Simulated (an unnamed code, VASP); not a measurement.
# MgS in VASP and in the unnamed code

```
Mg S
1.0
     3.61091    0.00000    0.00000
    -1.80545    3.12714    0.00000
     0.00000    0.00000    3.30526
Mg S
1 1
Direct
  0.00000 0.00000 0.50000
  0.66667 0.33333 0.00000
```

Alike in both runs: task relaxation of cell and atoms; functional PBEsol-based screened hybrid with a share of 0.25 of exact exchange and HFSCREEN = 0.207; k mesh 5 × 5 × 4; occupations fermi-dirac, width 0.05 eV; no spin polarisation.

|  | VASP | unnamed code |
| --- | --- | --- |
| version | VASP 6.6.1 | unnamed code |
| potentials or method | VASP PAW PBE potentials, release 64 (Mg, S) | unnamed-code PAW |
| plane-wave cutoff (eV) | 600 | 420 |
| valence electrons in the cell | 8 | 16 |

The unnamed code gave:

| Item | Value |
| --- | --- |
| gap on the k mesh at the Fermi level, each at its own relaxed structure (eV) | 2.38 |
| relaxed volume (Å³/atom) | 18.04 |
| relaxed length of the cell vector where the two differ most in proportion (Å) | 3.565 |

Task: Estimate VASP's values.

Result: gap on the k mesh at the Fermi level, each at its own relaxed structure (eV): 2.34; relaxed volume (Å³/atom): 17.98; relaxed length of the cell vector where the two differ most in proportion (Å): 3.560.

VASP's potentials were made for PBE, not for PBEsol-based screened hybrid. VASP's potentials hold 8 valence electrons a cell and the unnamed code's 16, so a difference there can come from the potentials and not from the codes.

The k mesh is coarse, so the values compare programs but aren't converged. Noted on the unnamed code's run: odd divisions of the mesh miss points on the zone boundary, where band edges often lie, so the gap on the mesh can be too wide; the plane-wave basis is chosen anew once the cell has moved, so the energies of steps on either side of that aren't comparable.

Run times:

- unnamed code: 67 s of wall time on 1 NVIDIA H100 GPU, with 2 threads of an AMD EPYC 7R13 (Zen 3).

Each time is that of a single run on a shared host, so it is rough. The unnamed code's time covers its whole relaxation, of 5 steps. The unnamed code was a development build. These times show the scale of the cost.
